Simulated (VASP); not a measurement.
# Zr2N (P4_2/mnm) in VASP: further runs

The runs below take Zr2N through single point, relaxation of cell and atoms, with PBEsol.

Program: VASP 6.6.1. These are calculated values, not measurements. Logs are shortened: lines on timing, memory, paths and dates and some standing lists are left out, and cuts for length are marked.

### 1 The cell of the first run

Symmetry: P4_2/mnm, No. 136, tetragonal system. Conventional cell: a = 4.806 Å, b = 4.806 Å, c = 3.844 Å, α = 90.00°, β = 90.00°, γ = 90.00°. Zr (site symmetry m2m) has 3 N at 1.98 to 2.39 Å within 2.6 Å. N (site symmetry mmm) has 6 Zr at 1.98 to 2.39 Å within 2.6 Å.

### 2 Single point, PBEsol

The input, INCAR:

```
SYSTEM = Zr2N
PREC = Accurate
ENCUT = 520
EDIFF = 1E-6
ISMEAR = 0
SIGMA = 0.1
LREAL = .FALSE.
LASPH = .TRUE.
NELM = 60
ALGO = Normal
ISIF = 2
LWAVE = .FALSE.
LCHARG = .TRUE.
GGA = PS
LELF = .TRUE.
LVHAR = .TRUE.
NBANDS = 38
```

The input, KPOINTS:

```
regular mesh
0
G
  1 1 1
  0 0 0
```

The input, POSCAR:

```
Zr2N
1.0
    4.8060165505      0.0000000000      0.0000000000
    0.0000000000      4.8060165505      0.0000000000
    0.0000000000      0.0000000000      3.8437445407
Zr N
4 2
Direct
    0.2912261233      0.2912261233      0.0000000000
    0.7087738767      0.7087738767      0.0000000000
    0.7912261233      0.2087738767      0.5000000000
    0.2087738767      0.7912261233      0.5000000000
    0.0000000000      0.0000000000      0.0000000000
    0.5000000000      0.5000000000      0.5000000000
```

Potentials or basis: VASP PAW PBE potentials, release 64 (Zr_sv, N).

Command:

```
cat potpaw_PBE.64/Zr_sv/POTCAR potpaw_PBE.64/N/POTCAR > POTCAR
mpirun -np 1 vasp_gam > vasp.out
```

OUTCAR:

```text
SYSTEM = Zr2N
   PREC = Accurate
   ENCUT = 520
   EDIFF = 1E-6
   ISMEAR = 0
   LREAL = .FALSE.
   LASPH = .TRUE.
   NELM = 60
   ISIF = 2
   GGA = PS

 ion  position               nearest neighbor table
   1  0.291  0.291  0.000-   5 1.98   6 2.39   6 2.39   2 2.84   4 3.10   3 3.10   4 3.10   3 3.10
                             4 3.10   4 3.10   3 3.10   3 3.10   2 3.44   2 3.44
   2  0.709  0.709  0.000-   5 1.98   6 2.39   6 2.39   1 2.84   4 3.10   3 3.10   4 3.10   3 3.10
                             3 3.10   3 3.10   4 3.10   4 3.10   1 3.44   1 3.44
   3  0.791  0.209  0.500-   6 1.98   5 2.39   5 2.39   4 2.84   1 3.10   1 3.10   2 3.10   2 3.10
                             2 3.10   2 3.10   1 3.10   1 3.10   4 3.44   4 3.44
   4  0.209  0.791  0.500-   6 1.98   5 2.39   5 2.39   3 2.84   1 3.10   1 3.10   2 3.10   2 3.10
                             1 3.10   1 3.10   2 3.10   2 3.10   3 3.44   3 3.44
   5  0.000  0.000  0.000-   1 1.98   2 1.98   3 2.39   4 2.39   3 2.39   4 2.39
   6  0.500  0.500  0.500-   3 1.98   4 1.98   1 2.39   2 2.39   1 2.39   2 2.39

  LATTYP: Found a simple tetragonal cell.
 ALAT       =     4.8060165505
 C/A-ratio  =     0.7997776330

  Lattice vectors:

 A1 = (   4.8060165505,   0.0000000000,   0.0000000000)
 A2 = (   0.0000000000,   4.8060165505,   0.0000000000)
 A3 = (   0.0000000000,   0.0000000000,   3.8437445407)

Analysis of symmetry for initial positions (statically):
=====================================================================
 Subroutine PRICEL returns:
 Original cell was already a primitive cell.

 Routine SETGRP: Setting up the symmetry group for a
 simple tetragonal supercell.

 Subroutine GETGRP returns: Found 16 space group operations
 (whereof  8 operations were pure point group operations)
 out of a pool of 16 trial point group operations.

The static configuration has the point symmetry D_2h.
 The point group associated with its full space group is D_4h.

Analysis of symmetry for dynamics (positions and initial velocities):
=====================================================================
 Subroutine PRICEL returns:
 Original cell was already a primitive cell.

 Routine SETGRP: Setting up the symmetry group for a
 simple tetragonal supercell.

 Subroutine GETGRP returns: Found 16 space group operations
 (whereof  8 operations were pure point group operations)
 out of a pool of 16 trial point group operations.

The dynamic configuration has the point symmetry D_2h.
 The point group associated with its full space group is D_4h.

 Subroutine INISYM returns: Found 16 space group operations
 (whereof  8 operations are pure point group operations),
 and found     1 'primitive' translations

----------------------------------------------------------------------------------------

                                     Primitive cell

  volume of cell :      88.7820

  direct lattice vectors                    reciprocal lattice vectors
     4.806016550  0.000000000  0.000000000     0.208072525  0.000000000  0.000000000
     0.000000000  4.806016550  0.000000000     0.000000000  0.208072525  0.000000000
     0.000000000  0.000000000  3.843744541     0.000000000  0.000000000  0.260162971

  length of vectors
     4.806016550  4.806016550  3.843744541     0.208072525  0.208072525  0.260162971

  position of ions in fractional coordinates (direct lattice)
     0.291226123  0.291226123  0.000000000
     0.708773877  0.708773877  0.000000000
     0.791226123  0.208773877  0.500000000
     0.208773877  0.791226123  0.500000000
     0.000000000  0.000000000  0.000000000
     0.500000000  0.500000000  0.500000000

  ion indices of the primitive-cell ions
   primitive index   ion index
                 1           1
                 2           2
                 3           3
                 4           4
                 5           5
                 6           6

----------------------------------------------------------------------------------------

 KPOINTS: regular mesh

Automatic generation of k-mesh.
 Grid dimensions read from file:
 generate k-points for:    1    1    1

 Generating k-lattice:

  Cartesian coordinates                     Fractional coordinates (reciprocal lattice)
     0.208072525  0.000000000  0.000000000     1.000000000  0.000000000  0.000000000
     0.000000000  0.208072525  0.000000000     0.000000000  1.000000000  0.000000000
     0.000000000  0.000000000  0.260162971     0.000000000  0.000000000  1.000000000

  Length of vectors
     0.208072525  0.208072525  0.260162971

  Shift w.r.t. Gamma in fractional coordinates (k-lattice)
     0.000000000  0.000000000  0.000000000

 Subroutine IBZKPT returns following result:
 ===========================================

 Found      1 irreducible k-points:

 Following reciprocal coordinates:
            Coordinates               Weight
  0.000000  0.000000  0.000000      1.000000
   k-points           NKPTS =      1   k-points in BZ     NKDIM =      1   number of bands    NBANDS=     38
   number of dos      NEDOS =    301   number of ions     NIONS =      6
   total plane-waves  NPLWV =  38880
   dimension x,y,z NGX =    36 NGY =   36 NGZ =   30
   dimension x,y,z NGXF=    72 NGYF=   72 NGZF=   60
   ions per type =               4   2
   NGX,Y,Z   is equivalent  to a cutoff of  12.45, 12.45, 12.98 a.u.
   NGXF,Y,Z  is equivalent  to a cutoff of  24.91, 24.91, 25.95 a.u.
 SYSTEM =  Zr2N
   PREC   = accura    normal or accurate (medium, high low for compatibility)
   ISTART =      0    job   : 0-new  1-cont  2-samecut
   ICHARG =      2    charge: 1-file 2-atom 10-const
   ISPIN  =      1    spin polarized calculation?
   LNONCOLLINEAR =      F non collinear calculations
   LSORBIT =      F    spin-orbit coupling
   LASPH  =      T    aspherical Exc in radial PAW
   ENCUT  =  520.0 eV  38.22 Ry    6.18 a.u.   8.94  8.94  7.15*2*pi/ulx,y,z
   NELM   =     60;   NELMIN=  2; NELMDL= -5     # of ELM steps
   EDIFF  = 0.1E-05   stopping-criterion for ELM
   LREAL  =      F    real-space projection
   EDIFFG = 0.1E-04   stopping-criterion for IOM
   NSW    =      0    number of steps for IOM
   IBRION =     -1    ionic relax: 0-MD 1-quasi-New 2-CG
   NFREE  =      0    steps in history (QN), initial steepest desc. (CG)
   ISIF   =      2    stress and relaxation
   ISYM   =      2    0-nonsym 1-usesym 2-fastsym
   POTIM  = 0.5000    time-step for ionic-motion
   TEBEG  =    0.0;   TEEND  =   0.0 temperature during run
   PSTRESS=    0.0 pullay stress
   NELECT =      58.0000    total number of electrons
   NUPDOWN=      -1.0000    fix difference up-down
   EMIN   =  10.00;   EMAX   =-10.00  energy-range for DOS
   EFERMI =   0.00;   METHOD = LEGACY
   ISMEAR =     0;   SIGMA  =   0.10  broadening in eV -4-tet -1-fermi 0-gaus
   EFERMI_NEDOS =   21; number of points for ismear=-14 and -15
   IALGO  =     38    algorithm
   IMIX   =      4    mixing-type and parameters
     AMIX     =   0.40;   BMIX     =  1.00
     AMIX_MAG =   1.60;   BMIX_MAG =  1.00
  volume/ion in A,a.u.               =      14.80        99.86
  Fermi-wavevector in a.u.,A,eV,Ry     =   1.420504  2.684363 27.454268  2.017832
  Thomas-Fermi vector in A             =   2.541412
   LORBIT       =      0    0 simple, 1 ext, 2 COOP (PROOUT), +10 PAW based schemes
   GGA     = PS    functional components
   LHFCALC =     F    Hartree Fock is set to
   AEXX    =    0.0000 exact exchange contribution
   IVDW    =     0    specifies the selected vdW correction
   LEPSILON=     F    determine dielectric tensor
   LRPA    =     F    only Hartree local field effects (RPA)
 non-spin polarized calculation
 Gauss-broadening in eV      SIGMA  =   0.10
  energy-cutoff  :      520.00
  volume of cell :       88.78
 maximum number of plane-waves:      1192
 NGX is ok and might be reduce to    36

 number of electron      58.0000000 magnetization

 Free energy of the ion-electron system (eV)
  ---------------------------------------------------
  ext. energy  EPLUGINS =         0.00000000
  ---------------------------------------------------
  free energy    TOTEN  =       -60.81450811 eV

  energy without entropy =      -60.81445990  energy(sigma->0) =      -60.81448401

 E-fermi :  11.5896     XC(G=0): -12.1790

 val. band max:       11.2991753614   @ k =   0.0000   0.0000   0.0000
 cond. band min:      11.8684431805   @ k =   0.0000   0.0000   0.0000
 fundamental gap:      0.5692678191
 Fermi energy:        11.5895757983

 k-point     1 :       0.0000    0.0000    0.0000
  band No.  band energies     occupation
      1     -37.3707      2.00000
      2     -37.0861      2.00000
      3     -37.0861      2.00000
      4     -37.0580      2.00000
      5     -16.9979      2.00000
      6     -15.9865      2.00000
[... 30 lines left out ...]
     37      15.4590      0.00000
     38      15.4591      0.00000

------------------------ aborting loop because EDIFF is reached ----------------------------------------

  FORCE on cell =-STRESS in cart. coord.  units (eV):
  Direction    XX          YY          ZZ          XY          YZ          ZX
  --------------------------------------------------------------------------------------
  -------------------------------------------------------------------------------------
  Total        0.2138751      0.2138751      0.1902872     -0.0000000      0.0000000      0.0000000
  in kB        3.8596307      3.8596307      3.4339592     -0.0000000      0.0000000      0.0000000
  external PRESSURE =       3.7177402 kB  Pullay stress =       0.0000000 kB

 VOLUME and BASIS-vectors are now :
 -----------------------------------------------------------------------------
  energy-cutoff  :      520.00
  volume of cell :       88.78
      direct lattice vectors                 reciprocal lattice vectors
     4.806016550  0.000000000  0.000000000     0.208072525  0.000000000  0.000000000
     0.000000000  4.806016550  0.000000000     0.000000000  0.208072525  0.000000000
     0.000000000  0.000000000  3.843744541     0.000000000  0.000000000  0.260162971

 POSITION                                       TOTAL-FORCE (eV/Angst)
 -----------------------------------------------------------------------------------
      1.39964      1.39964      0.00000         0.023120      0.023120      0.000000
      3.40638      3.40638      0.00000        -0.023120     -0.023120     -0.000000
      3.80265      1.00337      1.92187         0.023120     -0.023120     -0.000000
      1.00337      3.80265      1.92187        -0.023120      0.023120      0.000000
      0.00000      0.00000      0.00000        -0.000000      0.000000      0.000000
      2.40301      2.40301      1.92187        -0.000000      0.000000      0.000000
 -----------------------------------------------------------------------------------
    total drift:                                0.000000      0.000000     -0.000000

  FREE ENERGIE OF THE ION-ELECTRON SYSTEM (eV)
  ---------------------------------------------------
  free  energy   TOTEN  =       -60.8145081080 eV

  energy  without entropy=      -60.8144599023  energy(sigma->0) =      -60.81448401
```

Run time: 7.9 s. Hardware: 1 thread of AMD EPYC 9R45 (Zen 5), shared host; peak memory 0.14 GiB.

What came out:

- Free energy: -60.8145 eV
- Pressure: 0.4 GPa
- Largest force: 0.033 eV/Å

Forces in eV/Å, atoms in the order of the input:
```
Zr   0.023  0.023  0.000
Zr  -0.023 -0.023  0.000
Zr   0.023 -0.023  0.000
Zr  -0.023  0.023  0.000
N    0.000  0.000  0.000
N    0.000  0.000  0.000
```

Caveat: the k points lie up to 1.63 Å⁻¹ apart, too coarse for converged energies, forces and pressures; the PAW data sets were made with another functional, which shifts forces and pressure a little.

### 3 Single point, PBEsol

This run uses another cell than the first one, of 16.50 Å³/atom.

The input, INCAR:

```
ALGO = Normal
EDIFF = 1E-7
ENCUT = 520
GGA = PS
ISIF = 2
ISMEAR = 0
LASPH = True
LCHARG = True
LELF = True
LREAL = False
LVHAR = True
LWAVE = False
NBANDS = 38
NELM = 80
PREC = Accurate
SIGMA = 0.1
```

The input, KPOINTS:

```
k-points
0
Gamma
  1 1 2
```

The input, POSCAR:

```
Zr2N
1.0
    5.5958091875      0.0000000000      0.0000000000
    0.0000000000      5.5958091875      0.0000000000
    0.0000000000      0.0000000000      3.1623159132
Zr N
4 2
Direct
    0.3160795835      0.3160795835      0.0000000000
    0.6839204165      0.6839204165      0.0000000000
    0.8160795835      0.1839204165      0.5000000000
    0.1839204165      0.8160795835      0.5000000000
    0.0000000000      0.0000000000      0.0000000000
    0.5000000000      0.5000000000      0.5000000000
```

Potentials or basis: VASP PAW PBE potentials, release 64 (Zr_sv, N).

Command:

```
cat potpaw_PBE.64/Zr_sv/POTCAR potpaw_PBE.64/N/POTCAR > POTCAR
mpirun -np 1 vasp_std > vasp.out
```

Run time: 12 s. Hardware: 1 thread of AMD EPYC 9R45 (Zen 5), shared host; peak memory 0.16 GiB.

Results (log left out):

| Item | Value |
| --- | --- |
| Free energy | -62.2419 eV |
| Pressure | 0.2 GPa |
| Largest force | 0.040 eV/Å |
| Band gap on the k mesh | zero (bands 29 and 30 overlap by 2.07 eV) |

Forces in eV/Å, atoms in the order of the input:
```
Zr  -0.028 -0.028  0.000
Zr   0.028  0.028  0.000
Zr  -0.028  0.028  0.000
Zr   0.028 -0.028  0.000
N    0.000  0.000  0.000
N    0.000  0.000  0.000
```

Stress tensor (GPa, compression positive):
```
0.19 0.00 0.00
0.00 0.19 0.00
0.00 0.00 0.32
```

Levels at points of the mesh, in eV from the Fermi level:
| k point | band 26 | band 27 | band 28 | band 29 | band 30 | band 31 | band 32 | band 33 |
| --- | --- | --- | --- | --- | --- | --- | --- | --- |
| (0.00, 0.00, 0.00) | -2.16 | -0.73 | -0.38 | 0.39 | 0.39 | 0.48 | 0.55 | 1.22 |
| (0.00, 0.00, 0.50) | -1.73 | -1.68 | -1.68 | -1.68 | -1.68 | 1.66 | 1.66 | 2.97 |

Caveat: the k points lie up to 1.12 Å⁻¹ apart, too coarse for converged energies and pressures of a metal; the PAW data sets were made with another functional, which shifts forces and pressure a little.

### 4 Relaxation of cell and atoms, PBEsol

This run uses another cell than the first one, of 16.15 Å³/atom.

The input, INCAR:

```
PREC = Accurate
ENCUT = 600
EDIFF = 1E-6
ISMEAR = 0
SIGMA = 0.1
LREAL = F
LASPH = T
NELM = 80
ALGO = Normal
ISIF = 3
LWAVE = F
LCHARG = F
GGA = PS
IBRION = 2
NSW = 80
EDIFFG = -0.01
```

The input, KPOINTS:

```
Automatic mesh
0
Gamma
  1 1 1
```

The input, POSCAR:

```
Zr2N
1.0
    5.4130027300      0.0000000000      0.0000000000
    0.0000000000      5.4130027300      0.0000000000
    0.0000000000      0.0000000000      3.3077891900
Zr N
4 2
Direct
    0.2961254600      0.2961254600      0.0000000000
    0.7038745400      0.7038745400      0.0000000000
    0.7961254600      0.2038745400      0.5000000000
    0.2038745400      0.7961254600      0.5000000000
    0.0000000000      0.0000000000      0.0000000000
    0.5000000000      0.5000000000      0.5000000000
```

Command:

```
cat potpaw_PBE.64/Zr_sv/POTCAR potpaw_PBE.64/N/POTCAR > POTCAR
mpirun -np 1 vasp_gam > vasp.out
```

It took 91 s on 1 thread of AMD EPYC 9R45 (Zen 5), shared host; peak memory 0.2 GiB.

It converged, with:

```yaml
Free_energy: -60.8248 eV
Relaxed_volume: 14.82 Å³/atom
Relaxed_cell: a = 4.809 Å, b = 4.809 Å, c = 3.845 Å, α = 90.00°, β = 90.00°, γ = 90.00°
Space_group_after_relaxing_to_0.1_Å: P4_2/mnm (No. 136)
Energy_gained_by_relaxing: 520.2 meV/atom
Ionic_steps: 16
Pressure_after_relaxing: 0.0 GPa
Largest_force_after_relaxing: 0.005 eV/Å
```

Forces on the atoms (eV/Å):
```
Zr   0.004  0.004  0.000
Zr  -0.004 -0.004  0.000
Zr   0.004 -0.004  0.000
Zr  -0.004  0.004  0.000
N    0.000  0.000  0.000
N    0.000  0.000  0.000
```

Stress tensor (GPa, compression positive):
```
0.01 0.00 0.00
0.00 0.01 0.00
0.00 0.00 0.10
```

The path:
```tsv
step	energy change (eV)	largest force (eV/Å)	pressure (GPa)	volume (Å³)
1	0.0000	0.1132	5.46	96.92
2	-1.1448	0.5936	-12.22	104.35
3	-0.1231	1.9974	-24.77	116.37
4	-1.3533	0.2920	-18.70	108.23
5	-1.6493	0.8981	-19.45	107.27
6	-1.7423	1.2348	-19.71	106.59
7	-2.2560	1.0497	-16.76	102.36
8	-3.0831	0.0045	-4.18	91.51
9	-3.1004	0.4825	0.95	88.94
10	-3.1053	0.3193	-0.80	89.78
11	-3.1147	0.2066	-0.80	89.63
12	-3.1196	0.0488	-0.75	89.41
13	-3.1208	0.0359	-0.33	89.16
14	-3.1211	0.0227	0.10	88.91
15	-3.1211	0.0233	0.09	88.92
16	-3.1212	0.0053	0.04	88.95
```

Final structure:
```cif
data_structure
_symmetry_space_group_name_H-M 'P 1'
_symmetry_Int_Tables_number 1
_cell_length_a 4.8094
_cell_length_b 4.8094
_cell_length_c 3.8455
_cell_angle_alpha 90.000
_cell_angle_beta 90.000
_cell_angle_gamma 90.000
_cell_volume 88.95
loop_
_atom_site_label
_atom_site_type_symbol
_atom_site_fract_x
_atom_site_fract_y
_atom_site_fract_z
_atom_site_occupancy
Zr1 Zr 0.29127 0.29127 0.00000 1
Zr2 Zr 0.70873 0.70873 0.00000 1
Zr3 Zr 0.79127 0.20873 0.50000 1
Zr4 Zr 0.20873 0.79127 0.50000 1
N1 N 0.00000 0.00000 0.00000 1
N2 N 0.50000 0.50000 0.50000 1
```

Levels at points of the mesh, in eV from the Fermi level:
```
           k point  band 25  band 26  band 27  band 28  band 29  band 30  band 31  band 32  band 33  band 34
(0.00, 0.00, 0.00)    -4.24    -2.62    -2.07    -0.28    -0.28     0.27     0.62     0.80     1.05     1.41
```

Caveat: the k points lie up to 1.63 Å⁻¹ apart in the final cell, too coarse for converged energies, forces and pressures; a cell axis changed by over 15 % at a fixed basis, so the end point is rough; the PAW data sets were made with another functional, which shifts forces and pressure a little.

### 5 Summary

```tsv
task	cell	k mesh	cutoff (eV)	pressure (GPa)	largest force (eV/Å)
single point	a = 4.806, b = 4.806, c = 3.844 Å, 6 atoms, atomic positions A	1 × 1 × 1	520	0.4	0.03
single point	a = 5.596, b = 5.596, c = 3.162 Å, 6 atoms, atomic positions B	1 × 1 × 2	520	0.2	0.04
relaxation of cell and atoms	relaxed from a = 5.413, b = 5.413, c = 3.308 Å, 6 atoms, atomic positions C	1 × 1 × 1	600	0.0	0.01
```

Alike in all rows: level PBEsol; potentials or basis VASP PAW PBE potentials, release 64 (Zr_sv, N); no spin polarisation; smearing gaussian 0.1 eV.

Caveats: all runs use coarse meshes; the PAW data sets were made with another functional, which shifts forces and pressure a little; a cell axis changed by over 15 % at a fixed basis, so the end point is rough (at least some runs).

Absolute energies hang on the potentials; compare differences alone.

The gap in the log of VASP goes by the Fermi energy; the results here count the filled bands.